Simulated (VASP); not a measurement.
# KAl3Pb2: single point with PBE

The system is KAl3Pb2.

```
CELL_PARAMETERS angstrom
5.64655 0.00000 0.00000
-2.82328 4.89006 0.00000
0.00000 0.00000 6.36820
ATOMIC_POSITIONS crystal
K 0.00000 0.00000 0.00000
Al 0.33333 0.66667 0.00000
Al 0.66667 0.33333 0.00000
Al 0.00000 0.00000 0.50000
Pb 0.33333 0.66667 0.50000
Pb 0.66667 0.33333 0.50000
```

The cell was generated, and may not be a known phase.

```
Program                : VASP 6.6.1
Task                   : single point
Functional             : PBE
Potentials or basis    : VASP PAW PBE potentials, release 64 (K_sv, Al, Pb_d)
Cutoff                 : 500 eV
k mesh                 : 4 × 4 × 3
Occupations            : gaussian, width 0.2 eV
Spin                   : no spin polarisation
Dipole correction      : no
Further INCAR settings : ALGO = Normal; EDIFF = 1e-06; NBANDS = 32
```

| Property | Result |
| --- | --- |
| Pressure | 0.1 GPa |
| Band gap on the k mesh | zero (bands 23 and 24 overlap by 0.69 eV) |

Stress tensor (GPa, compression positive):
```
 0.57  0.00  0.00
 0.00  0.57  0.00
 0.00  0.00 -0.68
```

Levels at points of the mesh, in eV from the Fermi level:
```csv
k point,band 20,band 21,band 22,band 23,band 24,band 25,band 26,band 27
"(0.00, 0.00, 0.00)",-1.65,-1.65,-0.69,-0.47,-0.47,0.54,0.56,0.56
"(0.50, 0.00, 0.00)",-2.79,-2.06,-1.13,0.22,0.93,1.43,2.13,2.62
```

Run time: 110 s on 1 thread of Intel Xeon 8481C, on a shared host, peak memory 0.29 GiB.

Caveat: spin-orbit coupling is left out, which moves the levels of the heavy elements.
